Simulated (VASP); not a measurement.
Set up this calculation in VASP 6.6.1, as the native input.

```yaml
Task: single point
Functional: PBE
Potentials_or_basis: VASP PAW PBE potentials, release 64 (F, S, K_sv)
Cutoff: 520 eV
k_mesh: 4 × 4 × 4
Occupations: gaussian, width 0.01 eV
Spin: no spin polarisation
Dipole_correction: no
Further_INCAR_settings: ALGO = Normal; EDIFF = 1e-06; NBANDS = 28
```

The structure of K3SF lies in POSCAR:

```
K3SF
1.0
    5.8284557970      0.0000000000      0.0000000000
    0.0000000000      5.8284557970      0.0000000000
    0.0000000000      0.0000000000      5.8284557970
F S K
1 1 3
Direct
    0.0000000000      0.0000000000      0.0000000000
    0.5000000000      0.5000000000      0.5000000000
    0.5000000000      0.5000000000      0.0000000000
    0.5000000000      0.0000000000      0.5000000000
    0.0000000000      0.5000000000      0.5000000000
```

These files were run (other wordings do the same):

INCAR

```
SYSTEM = K3SF
PREC     = Accurate       ! precision mode
ENCUT    = 520            ! plane-wave cutoff, eV
EDIFF    = 1E-6           ! SCF threshold, eV
ISMEAR   = 0              ! smearing method
SIGMA    = 0.01           ! smearing width, eV
LREAL    = .FALSE.        ! projectors in reciprocal space
LASPH    = .TRUE.         ! aspherical terms in the spheres
NELM     = 80             ! most SCF steps
ALGO     = Normal         ! electronic algorithm
ISIF     = 2              ! what is computed and relaxed
LWAVE    = .FALSE.        ! write WAVECAR
LCHARG   = .FALSE.        ! write CHGCAR
GGA      = PE             ! functional
NBANDS   = 28             ! bands
```

KPOINTS

```
Automatic mesh
0
G
  4 4 4
  0 0 0
```

Potentials or basis: VASP PAW PBE potentials, release 64 (F, S, K_sv).

Run with:

```sh
$ cat potpaw_PBE.64/F/POTCAR potpaw_PBE.64/S/POTCAR potpaw_PBE.64/K_sv/POTCAR > POTCAR
$ mpirun -np 1 vasp_std > vasp.out
```

Results of the run:

```yaml
Pressure: 0.9 GPa
Band_gap_on_the_k_mesh: 1.88 eV
```

Run time: 49 s on 1 thread of Intel Xeon 8481C, with other jobs on the host, peak memory 0.33 GiB.
